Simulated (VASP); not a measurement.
PtSe2: relaxation of cell and atoms with PBE+D3(BJ)

Crystal: PtSe2.

```
CELL_PARAMETERS angstrom
3.76445 0.00000 0.00000
-1.88222 3.26011 0.00000
0.00000 0.00000 4.86530
ATOMIC_POSITIONS crystal
Pt 0.00000 0.00000 0.00000
Se 0.33333 0.66667 0.26444
Se 0.66667 0.33333 0.73556
```

```yaml
Program: VASP 6.6.1
Task: relaxation of cell and atoms
Functional: PBE
Dispersion: D3(BJ)
Potentials_or_basis: VASP PAW PBE potentials, release 64 (Pt, Se)
Cutoff: 500 eV
k_mesh: 15 × 15 × 10
Occupations: methfessel-paxton, width 0.2 eV
Spin: no spin polarisation
Dipole_correction: no
Further_INCAR_settings: ALGO = Normal; EDIFF = 1e-07; IBRION = 2; EDIFFG = -0.002; NSW = 100; ISIF = 3
```

The relaxed volume is 19.78 Å³/atom. The relaxed cell is a = 3.772 Å, b = 3.772 Å, c = 4.816 Å, α = 90.00°, β = 90.00°, γ = 120.00°, the space group after relaxing (to 0.1 Å) is P-3m1 (No. 164) and the energy gained by relaxing is 0.3 meV/atom. The ionic steps are 15. The pressure after relaxing is 0.0 GPa. The band gap on the k mesh is zero (bands 11 and 12 overlap by 0.90 eV) and the dispersion energy per atom is -0.491 eV.

The path:
```tsv
step	energy change (eV)	largest force (eV/Å)	pressure (GPa)	volume (Å³)
1	0.0000	0.0018	-0.10	59.71
2	-0.0004	0.0231	0.04	59.60
3	-0.0005	0.0456	0.19	59.49
4	-0.0007	0.0281	-0.02	59.53
5	-0.0007	0.0157	-0.17	59.56
6	-0.0007	0.0191	-0.13	59.55
7	-0.0008	0.0171	-0.11	59.50
8	-0.0009	0.0109	-0.02	59.35
9	-0.0009	0.0088	0.01	59.33
10	-0.0009	0.0073	0.03	59.32
11	-0.0009	0.0045	0.07	59.30
12	-0.0009	0.0065	0.04	59.32
13	-0.0009	0.0046	-0.05	59.35
14	-0.0009	0.0021	0.01	59.33
15	-0.0009	0.0009	-0.01	59.33
```

Final structure:
```yaml
crystal:
  lattice:
    - [3.77159, 0.00000, 0.00000]
    - [-1.88580, 3.26629, 0.00000]
    - [0.00000, 0.00000, 4.81640]
  atoms:
    - { symbol: Pt, position: [0.00000, 0.00000, 0.00000] }
    - { symbol: Se, position: [0.33333, 0.66667, 0.26582] }
    - { symbol: Se, position: [0.66667, 0.33333, 0.73418] }
```

Levels at points of the mesh, in eV from the Fermi level:
| k point | band 9 | band 10 | band 11 | band 12 | band 13 | band 14 |
| --- | --- | --- | --- | --- | --- | --- |
| (0.00, 0.00, 0.00) | -1.00 | -1.00 | 0.80 | 1.07 | 1.07 | 3.36 |
| (0.00, 0.00, 0.50) | -1.71 | -1.71 | -1.69 | 2.34 | 2.34 | 5.01 |

Run time: 28 min on 1 thread of Intel Xeon 8259CL, with other jobs on the host, peak memory 0.37 GiB.

Caveat: spin-orbit coupling is left out, which moves the levels of the heavy elements.
